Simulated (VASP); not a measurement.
Wanted: the native input for a VASP 6.6.1 run.

- Task: single point
- Functional: PBE
- Potentials or basis: VASP PAW PBE potentials, release 64 (Mn_sv, S)
- Cutoff: 680 eV
- k mesh: 7 × 7 × 4
- Occupations: fermi-dirac, width 0.05 eV
- Spin: collinear spin, ferromagnetic start
- Starting moments: [5.0, 5.0, 0.0, 0.0] μB
- Fixed moment: 10 μB
- Dipole correction: no
- Further INCAR settings: ALGO = Normal; EDIFF = 1e-06; NBANDS = 33

The structure of MnS lies in POSCAR:

```
MnS
1.0
    3.9535769233      0.0000000000      0.0000000000
   -1.9767884617      3.4238980514      0.0000000000
    0.0000000000      0.0000000000      6.3425288600
Mn S
2 2
Direct
    0.6666666667      0.3333333333      0.4988446700
    0.3333333333      0.6666666667      0.9988446700
    0.3333333333      0.6666666667      0.6261543000
    0.6666666667      0.3333333333      0.1261543000
```

The input as run:

INCAR

```
SYSTEM = MnS
PREC = Accurate
ENCUT = 680
EDIFF = 1E-6
ISMEAR = -1
SIGMA = 0.05
LREAL = .False.
LASPH = .True.
NELM = 200
ALGO = Normal
ISIF = 2
LWAVE = .False.
LCHARG = .True.
ISPIN = 2
MAGMOM = 5 5 0 0
LORBIT = 11
NUPDOWN = 10.0
LMAXMIX = 4
GGA = PE
LELF = .True.
LVHAR = .True.
NBANDS = 33
GGA_COMPAT = .False.
```

KPOINTS

```
regular mesh
0
Gamma
  7 7 4
  0 0 0
```

Potentials or basis: VASP PAW PBE potentials, release 64 (Mn_sv, S).

Launch:

```bash
$ cat potpaw_PBE.64/Mn_sv/POTCAR potpaw_PBE.64/S/POTCAR > POTCAR
$ mpirun -np 1 vasp_std > vasp.out
```

It gave:

```json
{"Pressure": "3.2 GPa", "Largest force": "0.283 eV/Å", "Net moment": "10.00 μB per cell", "Site moments": "Mn +4.13; S +0.11 μB", "Valence electrons inside the program's atomic spheres": "Mn 12.80; S 3.78"}
```

Caveat: the cell stands under pressure; the total moment is fixed, so each spin has its own Fermi level and the state may be an excited one; the run started ferromagnetic, and an antiferromagnetic order may lie lower in energy.

It took 5.6 min on 1 thread of AMD EPYC 7R43 64-Core Processor (Zen 3), on a shared host, peak memory 0.34 GiB.
